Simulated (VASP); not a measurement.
Wanted: the native input for a VASP 6.6.1 run.

- Task: single point
- Functional: PBE
- Potentials or basis: VASP PAW PBE potentials, release 64 (Ac, Br)
- Cutoff: 520 eV
- k mesh: 10 × 10 × 4
- Occupations: gaussian, width 0.05 eV
- Spin: no spin polarisation
- Dipole correction: no
- Further INCAR settings: ALGO = Normal; EDIFF = 1e-07; NBANDS = 20

The structure of AcBr2 lies in POSCAR:

```
AcBr2
1.0
    4.2051286333      0.0000000000      0.0000000000
   -2.1025643167      3.6417482227      0.0000000000
    0.0000000000      0.0000000000      8.7030957333
Ac Br
1 2
Direct
    0.0000000000      0.0000000000      0.0000000000
    0.3333333333      0.6666666667      0.2331413906
    0.6666666667      0.3333333333      0.7668586094
```

One way to write it, as run:

INCAR

```
PREC = Accurate
ENCUT = 520
EDIFF = 1E-7
ISMEAR = 0
SIGMA = 0.05
LREAL = False
LASPH = True
NELM = 100
ALGO = Normal
ISIF = 2
LWAVE = False
LCHARG = False
GGA = PE
NBANDS = 20
```

KPOINTS

```
Automatic mesh
0
Gamma
  10 10 4
```

Potentials or basis: VASP PAW PBE potentials, release 64 (Ac, Br).

Command:

```console
$ cat potpaw_PBE.64/Ac/POTCAR potpaw_PBE.64/Br/POTCAR > POTCAR
$ mpirun -np 1 vasp_std > vasp.out
```

Results of the run:

```
Pressure               : -0.1 GPa
Largest force          : 0.004 eV/Å
Band gap on the k mesh : zero (an odd number of electrons rules out a gap without spin polarisation)
```

Caveat: spin-orbit coupling is left out, which moves the levels of the heavy elements; this functional lacks dispersion, which binds layers or chains, so the pressure and a relaxed spacing across them are unreliable; an odd number of electrons without spin polarisation forces a metal; a magnetic or distorted state may lie lower.

Run time: 3.3 min on 1 thread of AMD EPYC 7R43 64-Core Processor (Zen 3), with other jobs on the host, peak memory 0.31 GiB.
